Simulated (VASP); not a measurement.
Runs of VASP 6.6.1 on BN. The structure is that of space group P6_3/mmc (No. 194), or close to it. The cells are those of the table. 

| task | cell | cutoff (eV) | gap on the mesh (eV) | pressure (GPa) |
| --- | --- | --- | --- | --- |
| electric field gradients | a = 2.504, b = 2.504, c = 6.595 Å, angles 90.0, 90.0, 120.0°, 4 atoms | 520 | 4.22 | 0.8 |
| single point | a = 2.504, b = 2.504, c = 6.595 Å, angles 90.0, 90.0, 120.0°, 4 atoms | 600 | 4.22 | 0.7 |
| electric field gradients | a = 2.504, b = 2.504, c = 6.728 Å, angles 90.0, 90.0, 120.0°, 4 atoms | 520 | 4.25 | 0.6 |
| single point | a = 2.504, b = 2.504, c = 6.728 Å, angles 90.0, 90.0, 120.0°, 4 atoms | 600 | 4.25 | 0.5 |
| electric field gradients | a = 2.504, b = 2.504, c = 6.528 Å, angles 90.0, 90.0, 120.0°, 4 atoms | 520 | 4.20 | (a) |
| single point | a = 2.504, b = 2.504, c = 6.528 Å, angles 90.0, 90.0, 120.0°, 4 atoms | 600 | 4.20 | 0.8 |

Alike in all rows: level PBEsol; potentials or basis VASP PAW PBE potentials, release 64 (B, N); no spin polarisation; k mesh 11 × 11 × 4; smearing fermi-dirac 0.03 eV.

Estimate the missing entries.

(a) 0.9.

Caveats: the PAW data sets were made with another functional, which shifts forces and pressure a little; this functional lacks dispersion, which binds layers or chains, so the pressure and a relaxed spacing across them are unreliable.

A k mesh can miss the band edges.

Time and hardware: 6 timed runs behind this (inputs of 4 atoms) needed 22 to 24 s of wall time each (median 23 s), on one MPI rank of Intel Xeon Platinum 8375C (Ice Lake). Launch command: `mpirun -np 1 vasp_std > vasp.out`. The hosts were shared, so the times are rough.
